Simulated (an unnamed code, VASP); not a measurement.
**Two plane-wave programs on B**

```xyz
4
Lattice="1.4266 0.8237 4.1469 -1.4266 0.8237 4.1469 0.0000 -1.6474 4.1469" Properties=species:S:1:pos:R:3 pbc="T T T"
B     0.0000    0.0000   11.6156
B     0.0000    0.0000    2.4630
B     0.0000    0.0000    9.9776
B     0.0000    0.0000    0.8250
```

Alike in both runs: functional r2SCAN; k mesh 18 × 18 × 18; occupations gaussian, width 0.1 eV; no spin polarisation.

The unnamed code relaxed the structure, and its values are those at the end. VASP's run is a single point on that final structure, the one shown.

```csv
,VASP,unnamed code
version,VASP 6.6.1,unnamed code
potentials or method,"VASP PAW PBE potentials, release 64 (B)","scalar-relativistic, plane waves, PAW"
plane-wave cutoff (eV),550,500
valence electrons in the cell,12,12
```

VASP gave:

- gap on the k mesh at the Fermi level (eV): none
- pressure (GPa): 0.2
- rms of the force components (eV/Å): 0.013

Question: Estimate the unnamed code's values.

Answer: gap on the k mesh at the Fermi level (eV): none; pressure (GPa): 0.0; rms of the force components (eV/Å): 0.002.

VASP's potentials were made for PBE, not for r2SCAN. A gap of «none» marks a metal or a gap that the smearing closes.

Run times:

|  | unnamed code | VASP |
| --- | --- | --- |
| wall time | 67 s | not given |
| run on | 1 thread | 1 core |
| processor | Arm Neoverse V2 | virtual AMD Turin |
| launch command | `dft run input.yaml --threads 1 --pin off --max-ram 2560MiB --backend cpu --events-out ev --progress --plain --runs-dir out` | `mpirun -np 1 vasp_std > vasp.out` |

Each time is that of a single run on a shared host, so it is rough. The unnamed code's time covers its whole relaxation, of 3 steps. The unnamed code was a development build. These times show the scale of the cost.
